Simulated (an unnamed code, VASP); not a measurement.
**Two plane-wave programs on In**

Contents of INCAR:

```
PREC = Accurate
ENCUT = 600
EDIFF = 1E-6
ISMEAR = -1
SIGMA = 0.08
LREAL = F
LASPH = T
NELM = 60
ALGO = Normal
ISIF = 3
LWAVE = F
LCHARG = F
GGA = PS
IBRION = 2
NSW = 100
EDIFFG = -0.002
```

The input KPOINTS:

```
regular mesh
0
Gamma
  26 26 26
```

File POSCAR:

```
In
1.0
   -1.6254700000      1.6254700000      2.4737000000
    1.6254700000     -1.6254700000      2.4737000000
    1.6254700000      1.6254700000     -2.4737000000
In
1
Direct
    0.0000000000      0.0000000000      0.0000000000
```

Input for the unnamed code:

```yaml
crystal:
  lattice:
    - [-1.62547, 1.62547, 2.4737]
    - [1.62547, -1.62547, 2.4737]
    - [1.62547, 1.62547, -2.4737]
  atoms:
    - { symbol: In, position: [0.0, 0.0, 0.0] }
kpoints:
  mp_grid: { grid: [26, 26, 26] }
scf:
  occupations: { method: fermi_dirac, width: 0.08 }
hamiltonian:
  xc: pbesol
  pseudopotentials: { kind: paw }
relax:
  f_tol: 0.002
  max_steps: 80
  cell: {}
output:
  forces: true
  stress: true
```

Alike in both runs: task relaxation of cell and atoms; functional PBEsol; k mesh 26 × 26 × 26; occupations fermi-dirac, width 0.08 eV; no spin polarisation.

|  | VASP | unnamed code |
| --- | --- | --- |
| version | VASP 6.6.1 | unnamed code |
| potentials or method | VASP PAW PBE potentials, release 64 (In_d) | PAW with the unnamed code's default frozen-core files, scalar-relativistic |
| plane-wave cutoff (eV) | 600 | 420 |
| valence electrons in the cell | 13 | 13 |

```csv
,VASP,unnamed code,unnamed code less VASP
relaxed volume (Å³/atom),25.58,25.55,-0.028
relaxed length of the cell vector where the two differ most in proportion (Å),3.355,3.360,+0.0054
```

VASP's potentials were made for PBE, not for PBEsol.

Cost of the runs:

|  | unnamed code | VASP |
| --- | --- | --- |
| wall time | 70 s | not given |
| run on | 1 thread | 1 core |
| processor | Intel Xeon Platinum 8488C (Sapphire Rapids) | virtual AMD Turin |
| launch command | `dft run input.yaml --threads 1 --pin off --max-ram 2048MiB --backend cpu --events-out ev --progress --plain --runs-dir out` | `mpirun -np 1 vasp_std > vasp.out` |

Each time is that of a single run on a host shared with other jobs, which can slow it. The unnamed code's time covers its whole relaxation, of 6 steps. The unnamed code was a development build.
